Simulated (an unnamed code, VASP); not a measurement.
# Two plane-wave programs on SnO2

The input INCAR:

```
SYSTEM = SnO2
PREC     = Accurate       ! precision mode
ENCUT    = 520            ! plane-wave cutoff, eV
EDIFF    = 1E-6           ! SCF threshold, eV
ISMEAR   = 0              ! smearing method
SIGMA    = 0.1            ! smearing width, eV
LREAL    = .False.        ! projectors in reciprocal space
LASPH    = .True.         ! aspherical terms in the spheres
NELM     = 60             ! most SCF steps
ALGO     = Normal         ! electronic algorithm
ISIF     = 2              ! what is computed and relaxed
LWAVE    = .False.        ! write WAVECAR
LCHARG   = .False.        ! write CHGCAR
GGA      = PE             ! functional
IVDW     = 12             ! dispersion correction
NBANDS   = 20             ! bands
```

KPOINTS

```
regular mesh
0
Gamma
  6 6 6
  0 0 0
```

POSCAR

```
SnO2
1.0
    1.8023104400      1.0405644200      5.4876249300
   -1.8023104400      1.0405644200      5.4876249300
    0.0000000000     -2.0811288400      5.4876249300
Sn O
1 2
Direct
    0.2000977300      0.2000977300      0.2000977300
    0.4918718700      0.4918718700      0.4918718700
    0.3333333300      0.3333333300      0.3333333300
```

Input for the unnamed code:

```yaml
crystal:
  lattice:
    - [1.80231044, 1.04056442, 5.48762493]
    - [-1.80231044, 1.04056442, 5.48762493]
    - [0.0, -2.08112884, 5.48762493]
  atoms:
    - { symbol: Sn, position: [0.20009773, 0.20009773, 0.20009773] }
    - { symbol: O, position: [0.49187187, 0.49187187, 0.49187187] }
    - { symbol: O, position: [0.33333333, 0.33333333, 0.33333333] }
basis:
  ecutwfc: 420
kpoints:
  mp_grid: { grid: [6, 6, 6] }
hamiltonian:
  xc: pbe
  dispersion: d3bj
scf:
  occupations: { method: gaussian, width: 0.1 }
  lower_state_search: "off"
output:
  forces: true
  stress: true
  eigenvalues: true
```

Alike in both runs: task single point; functional PBE; dispersion D3(BJ); k mesh 6 × 6 × 6; occupations gaussian, width 0.1 eV; no spin polarisation.

|  | VASP | unnamed code |
| --- | --- | --- |
| version | VASP 6.6.1 | unnamed code |
| potentials or method | VASP PAW PBE potentials, release 64 (Sn_d, O) | scalar-relativistic, plane waves, PAW |
| plane-wave cutoff (eV) | 520 | 420 |
| valence electrons in the cell | 26 | 26 |

|  | VASP | unnamed code | unnamed code less VASP |
| --- | --- | --- | --- |
| gap on the k mesh at the Fermi level (eV) | none | none | - |
| pressure (GPa) | -10.6 | -10.8 | -0.22 |
| traceless stress, the component that is largest in VASP (GPa) | -10.74 | -10.87 | -0.129 |
| rms of the force components (eV/Å) | 1.482 | 1.512 | +0.0300 |

Atom by atom the forces differ by 0.031 eV/Å (rms over components). A gap of «none» marks a metal or a gap that the smearing closes.

How long it took:

|  | unnamed code | VASP |
| --- | --- | --- |
| wall time | 5 s | not given |
| run on | 1 thread | 1 core |
| processor | AMD EPYC (Zen 3) | Intel Xeon Platinum 8488C (Sapphire Rapids) |
| launch command | `dft run input.yaml --threads 1 --pin off --max-ram 2560MiB --backend cpu --events-out ev --progress --plain --runs-dir out` | `mpirun -np 1 vasp_std > vasp.out` |

Each run was timed once on a shared host, so it is rough. A run may also have computed things that aren't shown. The unnamed code was a development build.
